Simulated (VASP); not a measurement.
# Cs3RbSe2 (P4/mmm) in VASP: single point with r2SCAN+rVV10

Aim: the single point of Cs3RbSe2 with r2SCAN+rVV10.

All numbers are computed with VASP 6.6.1; they aren't measurements. Logs are shortened: lines on timing, memory, paths and dates and some standing lists are left out, and cuts for length are marked.

**1. The cell of the first run**

It takes space group P4/mmm (No. 123, tetragonal). The conventional cell has a = 4.822 Å, b = 4.822 Å, c = 12.022 Å, α = 90.00°, β = 90.00°, γ = 90.00°. Cs (site symmetry 4mm) has 4 Se at 3.53 Å and 6 Cs at 3.63 to 4.82 Å and 4 Rb at 4.16 Å within 4.9 Å. Cs (site symmetry 4/mmm) has 6 Cs at 3.63 to 4.82 Å and 8 Se at 4.36 Å within 4.9 Å. Rb (site symmetry 4/mmm) has 2 Se at 3.29 Å and 8 Cs at 4.16 Å within 4.3 Å. Within 4.4 Å of Se (site symmetry 4mm) lie 1 Rb at 3.29 Å and 8 Cs at 3.53 to 4.36 Å.

**2. Single point, r2SCAN+rVV10**

Contents of POSCAR:

```
Cs3RbSe2
1.0
    4.8224010236      0.0000000000      0.0000000000
    0.0000000000      4.8224010236      0.0000000000
    0.0000000000      0.0000000000     12.0224415142
Cs Rb Se
3 1 2
Direct
    0.5000000000      0.5000000000      0.1979044540
    0.5000000000      0.5000000000      0.5000000000
    0.5000000000      0.5000000000      0.8020955460
    0.0000000000      0.0000000000      0.0000000000
    0.0000000000      0.0000000000      0.2736477208
    0.0000000000      0.0000000000      0.7263522792
```

Contents of INCAR.step1:

```
SYSTEM = Cs3RbSe2
PREC = Accurate
ENCUT = 520
ISMEAR = -1
SIGMA = 0.03
LREAL = .False.
LASPH = .True.
NELM = 80
NBANDS = 33
GGA = PE
ALGO = Normal
EDIFF = 1E-4
LWAVE = .True.
LCHARG = .False.
```

Contents of INCAR.step2:

```
SYSTEM = Cs3RbSe2
PREC = Accurate
ENCUT = 520
EDIFF = 1E-6
ISMEAR = -1
SIGMA = 0.03
LREAL = .False.
LASPH = .True.
NELM = 80
ALGO = Normal
ISIF = 2
LWAVE = .False.
LCHARG = .False.
METAGGA = R2SCAN
LMIXTAU = .True.
LUSE_VDW = .True.
IVDW_NL = 2
BPARAM = 11.95
CPARAM = 0.0093
NBANDS = 33
ISTART = 1
```

Contents of KPOINTS:

```
Automatic mesh
0
Gamma
  6 6 4
  0 0 0
```

Potentials or basis: VASP PAW PBE potentials, release 64 (Cs_sv, Rb_sv, Se).

Started as:

```
> cat potpaw_PBE.64/Cs_sv/POTCAR potpaw_PBE.64/Rb_sv/POTCAR potpaw_PBE.64/Se/POTCAR > POTCAR
> cp INCAR.step1 INCAR
> mpirun -np 1 vasp_std > vasp.out
> cp INCAR.step2 INCAR
> mpirun -np 1 vasp_std > vasp.out
```

OUTCAR:

```text
SYSTEM = Cs3RbSe2
   PREC = Accurate
   ENCUT = 520
   EDIFF = 1E-6
   ISMEAR = -1
   LREAL = .False.
   LASPH = .True.
   NELM = 80
   ISIF = 2
   METAGGA = R2SCAN
   IVDW_NL = 2
   BPARAM = 11.95
   ISTART = 1

 ion  position               nearest neighbor table
   1  0.500  0.500  0.198-   4 4.16   4 4.16   4 4.16   4 4.16
   2  0.500  0.500  0.500-
   3  0.500  0.500  0.802-   4 4.16   4 4.16   4 4.16   4 4.16
   4  0.000  0.000  0.000-   5 3.29   6 3.29   1 4.16   3 4.16   1 4.16   3 4.16   1 4.16   3 4.16
                             1 4.16   3 4.16
   5  0.000  0.000  0.274-   4 3.29
   6  0.000  0.000  0.726-   4 3.29

  LATTYP: Found a simple tetragonal cell.
 ALAT       =     4.8224010236
 C/A-ratio  =     2.4930405944

  Lattice vectors:

 A1 = (   4.8224010236,   0.0000000000,   0.0000000000)
 A2 = (   0.0000000000,   4.8224010236,   0.0000000000)
 A3 = (   0.0000000000,   0.0000000000,  12.0224415142)

Analysis of symmetry for initial positions (statically):
=====================================================================
 Subroutine PRICEL returns:
 Original cell was already a primitive cell.

 Routine SETGRP: Setting up the symmetry group for a
 simple tetragonal supercell.

 Subroutine GETGRP returns: Found 16 space group operations
 (whereof 16 operations were pure point group operations)
 out of a pool of 16 trial point group operations.

The static configuration has the point symmetry D_4h.

Analysis of symmetry for dynamics (positions and initial velocities):
=====================================================================
 Subroutine PRICEL returns:
 Original cell was already a primitive cell.

 Routine SETGRP: Setting up the symmetry group for a
 simple tetragonal supercell.

 Subroutine GETGRP returns: Found 16 space group operations
 (whereof 16 operations were pure point group operations)
 out of a pool of 16 trial point group operations.

The dynamic configuration has the point symmetry D_4h.

 Subroutine INISYM returns: Found 16 space group operations
 (whereof 16 operations are pure point group operations),
 and found     1 'primitive' translations

----------------------------------------------------------------------------------------

                                     Primitive cell

  volume of cell :     279.5885

  direct lattice vectors                    reciprocal lattice vectors
     4.822401024  0.000000000  0.000000000     0.207365583  0.000000000  0.000000000
     0.000000000  4.822401024  0.000000000     0.000000000  0.207365583  0.000000000
     0.000000000  0.000000000 12.022441514     0.000000000  0.000000000  0.083177780

  length of vectors
     4.822401024  4.822401024 12.022441514     0.207365583  0.207365583  0.083177780

  position of ions in fractional coordinates (direct lattice)
     0.500000000  0.500000000  0.197904454
     0.500000000  0.500000000  0.500000000
     0.500000000  0.500000000  0.802095546
     0.000000000  0.000000000  0.000000000
     0.000000000  0.000000000  0.273647721
     0.000000000  0.000000000  0.726352279

  ion indices of the primitive-cell ions
   primitive index   ion index
                 1           1
                 2           2
                 3           3
                 4           4
                 5           5
                 6           6

----------------------------------------------------------------------------------------

 KPOINTS: Automatic mesh

Automatic generation of k-mesh.
 Grid dimensions read from file:
 generate k-points for:    6    6    4

 Generating k-lattice:

  Cartesian coordinates                     Fractional coordinates (reciprocal lattice)
     0.034560931  0.000000000  0.000000000     0.166666667  0.000000000  0.000000000
     0.000000000  0.034560931  0.000000000     0.000000000  0.166666667  0.000000000
     0.000000000  0.000000000  0.020794445     0.000000000  0.000000000  0.250000000

  Length of vectors
     0.034560931  0.034560931  0.020794445

  Shift w.r.t. Gamma in fractional coordinates (k-lattice)
     0.000000000  0.000000000  0.000000000

 Subroutine IBZKPT returns following result:
 ===========================================

 Found     30 irreducible k-points:

 Following reciprocal coordinates:
            Coordinates               Weight
  0.000000  0.000000  0.000000      1.000000
  0.166667  0.000000  0.000000      4.000000
  0.333333  0.000000  0.000000      4.000000
  0.500000  0.000000  0.000000      2.000000
  0.166667  0.166667  0.000000      4.000000
  0.333333  0.166667  0.000000      8.000000
[... 16 lines left out ...]
  0.333333  0.000000  0.500000      4.000000
  0.500000  0.000000  0.500000      2.000000
 [... further k-points ...]
   k-points           NKPTS =     30   k-points in BZ     NKDIM =     30   number of bands    NBANDS=     33
   number of dos      NEDOS =    301   number of ions     NIONS =      6
   total plane-waves  NPLWV = 116640
   dimension x,y,z NGX =    36 NGY =   36 NGZ =   90
   dimension x,y,z NGXF=    72 NGYF=   72 NGZF=  180
   ions per type =               3   1   2
   NGX,Y,Z   is equivalent  to a cutoff of  12.41, 12.41, 12.45 a.u.
   NGXF,Y,Z  is equivalent  to a cutoff of  24.82, 24.82, 24.89 a.u.
 SYSTEM =  Cs3RbSe2
   PREC   = accura    normal or accurate (medium, high low for compatibility)
   ISTART =      1    job   : 0-new  1-cont  2-samecut
   ICHARG =      0    charge: 1-file 2-atom 10-const
   ISPIN  =      1    spin polarized calculation?
   LNONCOLLINEAR =      F non collinear calculations
   LSORBIT =      F    spin-orbit coupling
   LASPH  =      T    aspherical Exc in radial PAW
   ENCUT  =  520.0 eV  38.22 Ry    6.18 a.u.   8.97  8.97 22.35*2*pi/ulx,y,z
   NELM   =     80;   NELMIN=  2; NELMDL=  0     # of ELM steps
   EDIFF  = 0.1E-05   stopping-criterion for ELM
   LREAL  =      F    real-space projection
   EDIFFG = 0.1E-04   stopping-criterion for IOM
   NSW    =      0    number of steps for IOM
   IBRION =     -1    ionic relax: 0-MD 1-quasi-New 2-CG
   NFREE  =      0    steps in history (QN), initial steepest desc. (CG)
   ISIF   =      2    stress and relaxation
   ISYM   =      2    0-nonsym 1-usesym 2-fastsym
   POTIM  = 0.5000    time-step for ionic-motion
   TEBEG  =    0.0;   TEEND  =   0.0 temperature during run
   PSTRESS=    0.0 pullay stress
   NELECT =      48.0000    total number of electrons
   NUPDOWN=      -1.0000    fix difference up-down
   EMIN   =  10.00;   EMAX   =-10.00  energy-range for DOS
   EFERMI =   0.00;   METHOD = LEGACY
   ISMEAR =    -1;   SIGMA  =   0.03  broadening in eV -4-tet -1-fermi 0-gaus
   EFERMI_NEDOS =   21; number of points for ismear=-14 and -15
   IALGO  =     38    algorithm
   IMIX   =      4    mixing-type and parameters
     AMIX     =   0.40;   BMIX     =  1.00
     AMIX_MAG =   1.60;   BMIX_MAG =  1.00
  volume/ion in A,a.u.               =      46.60       314.46
  Fermi-wavevector in a.u.,A,eV,Ry     =   0.909876  1.719416 11.263910  0.827874
  Thomas-Fermi vector in A             =   2.033972
   LORBIT       =      0    0 simple, 1 ext, 2 COOP (PROOUT), +10 PAW based schemes
   METAGGA = R2SCAN    functional components
   LHFCALC =     F    Hartree Fock is set to
   AEXX    =    0.0000 exact exchange contribution
   IVDW_NL    =     2    kernel type
   BPARAM     =11.9500
   IVDW    =     0    specifies the selected vdW correction
   LEPSILON=     F    determine dielectric tensor
   LRPA    =     F    only Hartree local field effects (RPA)
 non-spin polarized calculation
  energy-cutoff  :      520.00
  volume of cell :      279.59
 maximum number of plane-waves:      7608
 NGX is ok and might be reduce to    36

 number of electron      48.0000003 magnetization

 Free energy of the ion-electron system (eV)
  ---------------------------------------------------
  ext. energy  EPLUGINS =         0.00000000
  ---------------------------------------------------
  free energy    TOTEN  =      -121.23937275 eV

  energy without entropy =     -121.23603761  energy(sigma->0) =     -121.23770518

 E-fermi :   1.0337     XC(G=0):  -7.8126

 val. band max:        1.0301210811   @ k =   0.0000   0.0000   0.2500
 cond. band min:       1.1215308995   @ k =   0.0000   0.0000   0.5000
 fundamental gap:      0.0914098184
 Fermi energy:         1.0337028652

 k-point     1 :       0.0000    0.0000    0.0000
  band No.  band energies     occupation
      1     -28.4803      2.00000
      2     -22.0139      2.00000
      3     -21.6420      2.00000
      4     -21.6272      2.00000
      5     -12.2088      2.00000
      6     -12.2088      2.00000
[... 25 lines left out ...]
     32       5.4748      0.00000
     33       5.5268      0.00000

 k-point     2 :       0.1667    0.0000    0.0000
  band No.  band energies     occupation
      1     -28.4795      2.00000
      2     -22.0112      2.00000
      3     -21.6382      2.00000
      4     -21.6239      2.00000
      5     -12.2321      2.00000
      6     -12.2056      2.00000
[... 25 lines left out ...]
     32       5.1277      0.00000
     33       5.3954      0.00000

 k-point     3 :       0.3333    0.0000    0.0000
  band No.  band energies     occupation
      1     -28.4780      2.00000
      2     -22.0056      2.00000
      3     -21.6304      2.00000
      4     -21.6172      2.00000
      5     -12.2775      2.00000
      6     -12.1991      2.00000
[... 25 lines left out ...]
     32       5.4831      0.00000
     33       5.5462      0.00000

 k-point     4 :       0.5000    0.0000    0.0000
  band No.  band energies     occupation
      1     -28.4773      2.00000
      2     -22.0028      2.00000
      3     -21.6266      2.00000
      4     -21.6138      2.00000
      5     -12.2998      2.00000
      6     -12.1959      2.00000
[... 673 lines left out ...]
     32       5.3415      0.00000
     33       5.5890      0.00000

 k-point    23 :       0.3333    0.0000    0.5000
  band No.  band energies     occupation
      1     -28.4780      2.00000
      2     -22.0051      2.00000
      3     -21.6405      2.00000
      4     -21.6076      2.00000
      5     -12.2777      2.00000
      6     -12.1991      2.00000
[... 25 lines left out ...]
     32       5.3685      0.00000
     33       5.5798      0.00000

 k-point    24 :       0.5000    0.0000    0.5000
  band No.  band energies     occupation
      1     -28.4773      2.00000
      2     -22.0023      2.00000
      3     -21.6370      2.00000
      4     -21.6039      2.00000
      5     -12.3000      2.00000
      6     -12.1959      2.00000
[... 25 lines left out ...]
     32       5.4990      0.00000
     33       5.7211      0.00000

 [... further k-points ...]
[... 5 lines left out ...]
  --------------------------------------------------------------------------------------
  -------------------------------------------------------------------------------------
  Total        0.1248529      0.1248529      0.1432017      0.0000000      0.0000000     -0.0000000
  in kB        0.7154673      0.7154673      0.8206148      0.0000000      0.0000000     -0.0000000
  external PRESSURE =       0.7505165 kB  Pullay stress =       0.0000000 kB

 VOLUME and BASIS-vectors are now :
 -----------------------------------------------------------------------------
  energy-cutoff  :      520.00
  volume of cell :      279.59
      direct lattice vectors                 reciprocal lattice vectors
     4.822401024  0.000000000  0.000000000     0.207365583  0.000000000  0.000000000
     0.000000000  4.822401024  0.000000000     0.000000000  0.207365583  0.000000000
     0.000000000  0.000000000 12.022441514     0.000000000  0.000000000  0.083177780

 POSITION                                       TOTAL-FORCE (eV/Angst)
 -----------------------------------------------------------------------------------
      2.41120      2.41120      2.37929        -0.000000      0.000000     -0.010852
      2.41120      2.41120      6.01122        -0.000000     -0.000000      0.000000
      2.41120      2.41120      9.64315         0.000000      0.000000      0.010852
      0.00000      0.00000      0.00000        -0.000000     -0.000000      0.000000
      0.00000      0.00000      3.28991        -0.000000     -0.000000      0.023413
      0.00000      0.00000      8.73253        -0.000000      0.000000     -0.023413
 -----------------------------------------------------------------------------------
    total drift:                                0.000000      0.000000     -0.000000

  FREE ENERGIE OF THE ION-ELECTRON SYSTEM (eV)
  ---------------------------------------------------
  free  energy   TOTEN  =      -121.2393727509 eV

  energy  without entropy=     -121.2360376137  energy(sigma->0) =     -121.23770518
```

It took 7.1 min on 1 thread of Intel Xeon 6975P-C (Granite Rapids), shared host; peak memory 0.95 GiB.

What came out:

```yaml
Free_energy: -121.2394 eV
Pressure: 0.1 GPa
Largest_force: 0.023 eV/Å
Band_gap_on_the_k_mesh: zero (filled and empty bands touch)
```

Forces on the atoms (eV/Å):
```
Cs   0.000  0.000 -0.011
Cs   0.000  0.000  0.000
Cs   0.000  0.000  0.011
Rb   0.000  0.000  0.000
Se   0.000  0.000  0.023
Se   0.000  0.000 -0.023
```

Caveat: semilocal functionals underestimate gaps, and a narrow one can read as zero; the PAW data sets were made with another functional, which shifts forces and pressure a little; spin-orbit coupling is left out, which moves the levels of the heavy elements.

The gap in the log of VASP goes by the Fermi energy; the results here count the filled bands.